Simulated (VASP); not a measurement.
# Co in VASP: notebook

Runs on Co. Level: PBEsol. Tasks: single point.

All numbers are computed with VASP 6.6.1; they aren't measurements. Logs are shortened: lines on timing, memory, paths and dates and some standing lists are left out, and cuts for length are marked.

### Step 1. The cell of the first run

The cell holds a slab with vacuum, 5 atoms: a = 2.456 Å, b = 2.456 Å, c = 22.939 Å, α = 90.00°, β = 90.00°, γ = 120.00°.

### Step 2. Single point, PBEsol, collinear spin, ferromagnetic start

Input file INCAR:

```
ALGO = Normal
DIPOL = 0.5 0.5 0.500
EDIFF = 1E-6
ENCUT = 520
GGA = PS
GGA_COMPAT = F
IDIPOL = 3
ISIF = 2
ISMEAR = 0
ISPIN = 2
LASPH = T
LCHARG = F
LDIPOL = T
LMAXMIX = 4
LORBIT = 11
LREAL = F
LWAVE = F
MAGMOM = 1.8 1.8 1.8 1.8 1.8
NBANDS = 34
NELM = 200
NELMDL = -8
PREC = Accurate
SIGMA = 0.01
```

Input file KPOINTS:

```
k-points
0
Gamma
  15 15 1
```

Input file POSCAR:

```
Co
1.0
    2.4564222521      0.0000000000      0.0000000000
   -1.2282111260      2.1273240727      0.0000000000
    0.0000000000      0.0000000000     22.9388271283
Co
5
Direct
    0.3333333333      0.6666666667      0.3269565596
    0.6666666667      0.3333333333      0.4134782798
    0.3333333333      0.6666666667      0.5000000000
    0.6666666667      0.3333333333      0.5865217202
    0.3333333333      0.6666666667      0.6730434404
```

Potentials or basis: VASP PAW PBE potentials, release 64 (Co).

On the command line:

```
$ cat potpaw_PBE.64/Co/POTCAR > POTCAR
$ mpirun -np 1 vasp_std > vasp.out
```

OUTCAR:

```text
EDIFF = 1E-6
   ENCUT = 520
   GGA = PS
   ISIF = 2
   ISMEAR = 0
   ISPIN = 2
   LASPH = T
   LORBIT = 11
   LREAL = F
   NELM = 200
   NELMDL = -8
   PREC = Accurate

 ion  position               nearest neighbor table
   1  0.333  0.667  0.327-   2 2.44   2 2.44   2 2.44
   2  0.667  0.333  0.413-   3 2.44   1 2.44   3 2.44   1 2.44   3 2.44   1 2.44
   3  0.333  0.667  0.500-   2 2.44   4 2.44   2 2.44   4 2.44   2 2.44   4 2.44
   4  0.667  0.333  0.587-   3 2.44   5 2.44   3 2.44   5 2.44   3 2.44   5 2.44
   5  0.333  0.667  0.673-   4 2.44   4 2.44   4 2.44

  LATTYP: Found a hexagonal cell.
 ALAT       =     2.4564222521
 C/A-ratio  =     9.3383078209

  Lattice vectors:

 A1 = (   2.4564222521,   0.0000000000,   0.0000000000)
 A2 = (  -1.2282111260,   2.1273240727,   0.0000000000)
 A3 = (   0.0000000000,   0.0000000000,  22.9388271283)

Analysis of symmetry for initial positions (statically):
=====================================================================
 Subroutine PRICEL returns:
 Original cell was already a primitive cell.

 Routine SETGRP: Setting up the symmetry group for a
 hexagonal supercell.

 Subroutine GETGRP returns: Found 12 space group operations
 (whereof 12 operations were pure point group operations)
 out of a pool of 24 trial point group operations.

The static configuration has the point symmetry D_3h.

Analysis of symmetry for dynamics (positions and initial velocities):
=====================================================================
 Subroutine PRICEL returns:
 Original cell was already a primitive cell.

 Routine SETGRP: Setting up the symmetry group for a
 hexagonal supercell.

 Subroutine GETGRP returns: Found 12 space group operations
 (whereof 12 operations were pure point group operations)
 out of a pool of 24 trial point group operations.

The dynamic configuration has the point symmetry D_3h.

Analysis of structural, dynamic, and magnetic symmetry:
=====================================================================
 Subroutine PRICEL returns:
 Original cell was already a primitive cell.

 Routine SETGRP: Setting up the symmetry group for a
 hexagonal supercell.

 Subroutine GETGRP returns: Found 12 space group operations
 (whereof 12 operations were pure point group operations)
 out of a pool of 24 trial point group operations.

The overall configuration has the point symmetry D_3h.

 Subroutine INISYM returns: Found 12 space group operations
 (whereof 12 operations are pure point group operations),
 and found     1 'primitive' translations

----------------------------------------------------------------------------------------

                                     Primitive cell

  volume of cell :     119.8693

  direct lattice vectors                    reciprocal lattice vectors
     2.456422252  0.000000000  0.000000000     0.407096133  0.235037062  0.000000000
    -1.228211126  2.127324073  0.000000000     0.000000000  0.470074124  0.000000000
     0.000000000  0.000000000 22.938827128     0.000000000  0.000000000  0.043594208

  length of vectors
     2.456422252  2.456422252 22.938827128     0.470074124  0.470074124  0.043594208

  position of ions in fractional coordinates (direct lattice)
     0.333333333  0.666666667  0.326956560
     0.666666667  0.333333333  0.413478280
     0.333333333  0.666666667  0.500000000
     0.666666667  0.333333333  0.586521720
     0.333333333  0.666666667  0.673043440

  ion indices of the primitive-cell ions
   primitive index   ion index
                 1           1
                 2           2
                 3           3
                 4           4
                 5           5

----------------------------------------------------------------------------------------

 KPOINTS: k-points

Automatic generation of k-mesh.
 Grid dimensions read from file:
 generate k-points for:   15   15    1

 Generating k-lattice:

  Cartesian coordinates                     Fractional coordinates (reciprocal lattice)
     0.027139742  0.015669137  0.000000000     0.066666667 -0.000000000  0.000000000
     0.000000000  0.031338275  0.000000000     0.000000000  0.066666667  0.000000000
     0.000000000  0.000000000  0.043594208     0.000000000  0.000000000  1.000000000

  Length of vectors
     0.031338275  0.031338275  0.043594208

  Shift w.r.t. Gamma in fractional coordinates (k-lattice)
     0.000000000  0.000000000  0.000000000

 Subroutine IBZKPT returns following result:
 ===========================================

 Found     27 irreducible k-points:

 Following reciprocal coordinates:
            Coordinates               Weight
  0.000000  0.000000  0.000000      1.000000
  0.066667  0.000000  0.000000      6.000000
  0.133333  0.000000  0.000000      6.000000
  0.200000  0.000000  0.000000      6.000000
  0.266667  0.000000  0.000000      6.000000
  0.333333  0.000000  0.000000      6.000000
[... 16 lines left out ...]
  0.333333  0.200000  0.000000     12.000000
  0.400000  0.200000  0.000000      6.000000
 [... further k-points ...]
   k-points           NKPTS =     27   k-points in BZ     NKDIM =     27   number of bands    NBANDS=     34
   number of dos      NEDOS =    301   number of ions     NIONS =      5
   total plane-waves  NPLWV =  58320
   dimension x,y,z NGX =    18 NGY =   18 NGZ =  180
   dimension x,y,z NGXF=    36 NGYF=   36 NGZF=  360
   ions per type =               5
   NGX,Y,Z   is equivalent  to a cutoff of  12.18, 12.18, 13.05 a.u.
   NGXF,Y,Z  is equivalent  to a cutoff of  24.36, 24.36, 26.09 a.u.
 SYSTEM =  unknown system
   PREC   = accura    normal or accurate (medium, high low for compatibility)
   ISTART =      0    job   : 0-new  1-cont  2-samecut
   ICHARG =      2    charge: 1-file 2-atom 10-const
   ISPIN  =      2    spin polarized calculation?
   LNONCOLLINEAR =      F non collinear calculations
   LSORBIT =      F    spin-orbit coupling
   LASPH  =      T    aspherical Exc in radial PAW
   ENCUT  =  520.0 eV  38.22 Ry    6.18 a.u.   4.57  4.57 42.65*2*pi/ulx,y,z
   NELM   =    200;   NELMIN=  2; NELMDL= -8     # of ELM steps
   EDIFF  = 0.1E-05   stopping-criterion for ELM
   LREAL  =      F    real-space projection
   EDIFFG = 0.1E-04   stopping-criterion for IOM
   NSW    =      0    number of steps for IOM
   IBRION =     -1    ionic relax: 0-MD 1-quasi-New 2-CG
   NFREE  =      0    steps in history (QN), initial steepest desc. (CG)
   ISIF   =      2    stress and relaxation
   ISYM   =      2    0-nonsym 1-usesym 2-fastsym
   POTIM  = 0.5000    time-step for ionic-motion
   TEBEG  =    0.0;   TEEND  =   0.0 temperature during run
   PSTRESS=    0.0 pullay stress
   NELECT =      45.0000    total number of electrons
   NUPDOWN=      -1.0000    fix difference up-down
   EMIN   =  10.00;   EMAX   =-10.00  energy-range for DOS
   EFERMI =   0.00;   METHOD = LEGACY
   ISMEAR =     0;   SIGMA  =   0.01  broadening in eV -4-tet -1-fermi 0-gaus
   EFERMI_NEDOS =   21; number of points for ismear=-14 and -15
   IALGO  =     38    algorithm
   IMIX   =      4    mixing-type and parameters
     AMIX     =   0.40;   BMIX     =  1.00
     AMIX_MAG =   1.60;   BMIX_MAG =  1.00
  volume/ion in A,a.u.               =      23.97       161.78
  Fermi-wavevector in a.u.,A,eV,Ry     =   1.180981  2.231731 18.976276  1.394717
  Thomas-Fermi vector in A             =   2.317263
   LORBIT       =     11    0 simple, 1 ext, 2 COOP (PROOUT), +10 PAW based schemes
   GGA     = PS    functional components
   LHFCALC =     F    Hartree Fock is set to
   AEXX    =    0.0000 exact exchange contribution
   IVDW    =     0    specifies the selected vdW correction
   LEPSILON=     F    determine dielectric tensor
   LRPA    =     F    only Hartree local field effects (RPA)
 spin polarized calculation
 Gauss-broadening in eV      SIGMA  =   0.01
  energy-cutoff  :      520.00
  volume of cell :      119.87
 maximum number of plane-waves:      3276
   NGX =  9   NGY =  9   NGZ = 85

 dipolmoment           0.000000      0.000000      0.000000 electrons x Angstroem

 number of electron      44.9999972 magnetization       8.4038977

 dipolmoment           0.000000      0.000000     -0.000000 electrons x Angstroem

 Free energy of the ion-electron system (eV)
  ---------------------------------------------------
  ext. energy  EPLUGINS =         0.00000000
  ---------------------------------------------------
  free energy    TOTEN  =       -37.00910037 eV

  energy without entropy =      -37.00885693  energy(sigma->0) =      -37.00897865

 E-fermi :   1.8433     XC(G=0):  -6.8520

 val. band max:        1.8429432852   @ k =   0.0000   0.0000   0.0000
 cond. band min:       1.8496069288   @ k =   0.2000   0.0667   0.0000
 fundamental gap:      0.0066636436
 Fermi energy:         1.8433200461

 spin component 1

 k-point     1 :       0.0000    0.0000    0.0000
  band No.  band energies     occupation
      1      -7.1151      1.00000
      2      -6.1588      1.00000
      3      -4.8266      1.00000
      4      -3.8201      1.00000
      5      -3.5709      1.00000
      6      -1.1304      1.00000
[... 26 lines left out ...]
     33       6.9447      0.00000
     34       7.9226      0.00000

 k-point     2 :       0.0667    0.0000    0.0000
  band No.  band energies     occupation
      1      -6.9559      1.00000
      2      -6.0064      1.00000
      3      -4.6831      1.00000
      4      -3.6881      1.00000
      5      -3.4620      1.00000
      6      -1.2302      1.00000
[... 26 lines left out ...]
     33       7.0957      0.00000
     34       8.0512      0.00000
[... 775 lines left out ...]
     33      10.7417      0.00000
     34      11.1863      0.00000

 k-point    24 :       0.4000    0.2000    0.0000
  band No.  band energies     occupation
      1      -2.8863      1.00000
      2      -2.8755      1.00000
      3      -2.5507      1.00000
      4      -2.5466      1.00000
      5      -2.3665      1.00000
      6      -2.1280      1.00000
[... 26 lines left out ...]
     33      10.3666      0.00000
     34      10.9584      0.00000

 [... further k-points ...]

 spin component 2

 k-point     1 :       0.0000    0.0000    0.0000
  band No.  band energies     occupation
      1      -7.0248      1.00000
      2      -6.0462      1.00000
      3      -4.6243      1.00000
      4      -3.2733      1.00000
      5      -2.6834      1.00000
      6       0.3304      1.00000
[... 26 lines left out ...]
     33       6.9762      0.00000
     34       8.0427      0.00000

 k-point     2 :       0.0667    0.0000    0.0000
  band No.  band energies     occupation
      1      -6.8647      1.00000
      2      -5.8924      1.00000
      3      -4.4785      1.00000
      4      -3.1330      1.00000
      5      -2.5600      1.00000
      6       0.2460      1.00000
[... 26 lines left out ...]
     33       7.1302      0.00000
     34       8.1769      0.00000
[... 775 lines left out ...]
     33      11.4772      0.00000
     34      11.7390      0.00000

 k-point    24 :       0.4000    0.2000    0.0000
  band No.  band energies     occupation
      1      -1.7785      1.00000
      2      -1.7276      1.00000
      3      -1.4007      1.00000
      4      -1.3516      1.00000
      5      -1.2303      1.00000
      6      -0.8290      1.00000
[... 26 lines left out ...]
     33      11.1205      0.00000
     34      11.5603      0.00000

 [... further k-points ...]

------------------------ aborting loop because EDIFF is reached ----------------------------------------

 vacuum level on the upper side and lower side of the slab       (xc-potential included)        -0.001        -0.001

  FORCE on cell =-STRESS in cart. coord.  units (eV):
  Direction    XX          YY          ZZ          XY          YZ          ZX
  --------------------------------------------------------------------------------------
  -------------------------------------------------------------------------------------
  Total       -2.0142920     -2.0142920     -1.1887216     -0.0000000      0.0000000      0.0000000
  in kB      -26.9231034    -26.9231034    -15.8884979     -0.0000000      0.0000000      0.0000000
  external PRESSURE =     -23.2449016 kB  Pullay stress =       0.0000000 kB

 VOLUME and BASIS-vectors are now :
 -----------------------------------------------------------------------------
  energy-cutoff  :      520.00
  volume of cell :      119.87
      direct lattice vectors                 reciprocal lattice vectors
     2.456422252  0.000000000  0.000000000     0.407096133  0.235037062  0.000000000
    -1.228211126  2.127324073  0.000000000     0.000000000  0.470074124  0.000000000
     0.000000000  0.000000000 22.938827128     0.000000000  0.000000000  0.043594208

 POSITION                                       TOTAL-FORCE (eV/Angst)
 -----------------------------------------------------------------------------------
     -0.00000      1.41822      7.50000        -0.000000     -0.000000      0.350564
      1.22821      0.70911      9.48471         0.000000     -0.000000     -0.401757
     -0.00000      1.41822     11.46941         0.000000      0.000000      0.000000
      1.22821      0.70911     13.45412         0.000000      0.000000      0.401757
     -0.00000      1.41822     15.43883        -0.000000     -0.000000     -0.350564
 -----------------------------------------------------------------------------------
    total drift:                                0.000000     -0.000000     -0.000000

  FREE ENERGIE OF THE ION-ELECTRON SYSTEM (eV)
  ---------------------------------------------------
  free  energy   TOTEN  =       -37.0091003724 eV

  energy  without entropy=      -37.0088569328  energy(sigma->0) =      -37.00897865

 vacuum level on the upper side and lower side of the slab         6.970         6.970

 total charge

# of ion       s       p       d       tot
------------------------------------------
    1        0.497   0.431   7.245   8.173
    2        0.506   0.563   7.288   8.357
    3        0.510   0.564   7.293   8.366
    4        0.506   0.563   7.288   8.357
    5        0.497   0.431   7.245   8.173
--------------------------------------------------
tot          2.517   2.552  36.358  41.427

 magnetization (x)

# of ion       s       p       d       tot
------------------------------------------
    1       -0.007  -0.030   1.790   1.752
    2       -0.014  -0.048   1.719   1.657
    3       -0.013  -0.048   1.662   1.601
    4       -0.014  -0.048   1.719   1.657
    5       -0.007  -0.030   1.790   1.752
--------------------------------------------------
tot         -0.056  -0.205   8.680   8.419
```

Run time: 9.4 min. Hardware: 1 thread of Oxide Virtual Turin-like, shared host; peak memory 0.32 GiB.

Results:

```yaml
Free_energy: -37.0091 eV
Largest_force: 0.402 eV/Å
Net_moment: 8.40 μB per cell
Site_moments: Co +1.75, +1.66, +1.60 (each value once) μB
Valence_electrons_inside_the_program's_atomic_spheres: Co 8.17, 8.36, 8.37 (each value once)
```

Forces on the atoms (eV/Å):
```
Co   0.000  0.000  0.351
Co   0.000  0.000 -0.402
Co   0.000  0.000  0.000
Co   0.000  0.000  0.402
Co   0.000  0.000 -0.351
```

Caveat: the PAW data sets were made with another functional, which shifts forces and pressure a little.

### Step 3. Single point, PBEsol, collinear spin, ferromagnetic start

Input file INCAR:

```
SYSTEM = Co
  ALGO = Normal
  DIPOL = 0.5 0.5 0.500
  EDIFF = 1E-6
  EFIELD = -1.5
  ENCUT = 520
  GGA = PS
  GGA_COMPAT = .False.
  IDIPOL = 3
  ISIF = 2
  ISMEAR = 0
  ISPIN = 2
  LASPH = .True.
  LCHARG = .False.
  LDIPOL = .True.
  LMAXMIX = 4
  LORBIT = 11
  LREAL = .False.
  LWAVE = .False.
  MAGMOM = 1.8 1.8 1.8 1.8 1.8
  NBANDS = 34
  NELM = 200
  NELMDL = -8
  PREC = Accurate
  SIGMA = 0.1
```

Input file KPOINTS:

```
k-points
0
Gamma
  15 15 1
  0 0 0
```

POSCAR is that of step 2.

Potentials or basis: VASP PAW PBE potentials, release 64 (Co).

On the command line:

```
$ cat potpaw_PBE.64/Co/POTCAR > POTCAR
$ mpirun -np 1 vasp_std > vasp.out
```

OUTCAR:

```text
SYSTEM = Co
   EDIFF = 1E-6
   ENCUT = 520
   GGA = PS
   ISIF = 2
   ISMEAR = 0
   ISPIN = 2
   LASPH = .True.
   LORBIT = 11
   LREAL = .False.
   NELM = 200
   NELMDL = -8
   PREC = Accurate

 ion  position               nearest neighbor table
   1  0.333  0.667  0.327-   2 2.44   2 2.44   2 2.44
   2  0.667  0.333  0.413-   3 2.44   1 2.44   3 2.44   1 2.44   3 2.44   1 2.44
   3  0.333  0.667  0.500-   2 2.44   4 2.44   2 2.44   4 2.44   2 2.44   4 2.44
   4  0.667  0.333  0.587-   3 2.44   5 2.44   3 2.44   5 2.44   3 2.44   5 2.44
   5  0.333  0.667  0.673-   4 2.44   4 2.44   4 2.44
[... 2023 lines left out ...]

 POSITION                                       TOTAL-FORCE (eV/Angst)
 -----------------------------------------------------------------------------------
     -0.00000      1.41822      7.50000        -0.000000     -0.000000      0.306372
      1.22821      0.70911      9.48471        -0.000000      0.000000     -0.382154
     -0.00000      1.41822     11.46941        -0.000000      0.000000      0.013937
      1.22821      0.70911     13.45412        -0.000000      0.000000      0.421930
     -0.00000      1.41822     15.43883         0.000000      0.000000     -0.360085
 -----------------------------------------------------------------------------------
    total drift:                               -0.000000     -0.000000      0.007825

  FREE ENERGIE OF THE ION-ELECTRON SYSTEM (eV)
  ---------------------------------------------------
  free  energy   TOTEN  =       -37.3932556634 eV

  energy  without entropy=      -37.3667835072  energy(sigma->0) =      -37.38001959

 vacuum level on the upper side and lower side of the slab        15.254        -0.230

 total charge

# of ion       s       p       d       tot
------------------------------------------
    1        0.497   0.436   7.243   8.175
    2        0.506   0.563   7.288   8.357
    3        0.509   0.564   7.293   8.366
    4        0.506   0.563   7.288   8.357
    5        0.496   0.425   7.249   8.170
--------------------------------------------------
tot          2.514   2.550  36.361  41.425

 magnetization (x)

# of ion       s       p       d       tot
------------------------------------------
    1       -0.008  -0.031   1.775   1.735
    2       -0.014  -0.048   1.709   1.646
    3       -0.013  -0.048   1.655   1.594
    4       -0.015  -0.049   1.715   1.651
    5       -0.007  -0.031   1.782   1.745
--------------------------------------------------
tot         -0.057  -0.207   8.635   8.370
```

OSZICAR:

```text
N       E                     dE             d eps       ncg     rms          rms(c)
DAV:   1     0.274191053260E+03    0.27419E+03   -0.20240E+04  3672   0.146E+03
DAV:   2    -0.823789599487E+02   -0.35657E+03   -0.34142E+03  3672   0.344E+02
[... 13 lines left out ...]
DAV: 140    -0.373932734295E+02    0.71956E-05   -0.29917E-08  2468   0.305E-04    0.110E-03
DAV: 141    -0.373932692075E+02    0.42220E-05   -0.31765E-08  2212   0.154E-04    0.110E-03
DAV: 142    -0.373932479150E+02    0.21292E-04   -0.24515E-06  2404   0.793E-04    0.108E-03
DAV: 143    -0.373932585777E+02   -0.10663E-04   -0.14013E-07  2362   0.291E-04    0.104E-03
DAV: 144    -0.373932554045E+02    0.31732E-05   -0.95844E-08  2134   0.236E-04    0.101E-03
DAV: 145    -0.373932556634E+02   -0.25891E-06   -0.12733E-09  2170   0.570E-05
   1 F= -.37393256E+02 E0= -.37380020E+02  d E =-.264722E-01  mag=     8.3481
```

Wall time 39 min (1 thread of Oxide Virtual Turin-like, shared host); peak memory 0.33 GiB.

Results:

```yaml
Free_energy: -37.3933 eV
Largest_force: 0.422 eV/Å
Net_moment: 8.35 μB per cell
Site_moments: Co +1.74, +1.65, +1.59, +1.75 (each value once) μB
Valence_electrons_inside_the_program's_atomic_spheres: Co 8.18, 8.36, 8.37, 8.17 (each value once)
```

Forces on the atoms (eV/Å):
```
Co   0.000  0.000  0.306
Co   0.000  0.000 -0.382
Co   0.000  0.000  0.014
Co   0.000  0.000  0.422
Co   0.000  0.000 -0.360
```

Caveat: the PAW data sets were made with another functional, which shifts forces and pressure a little.
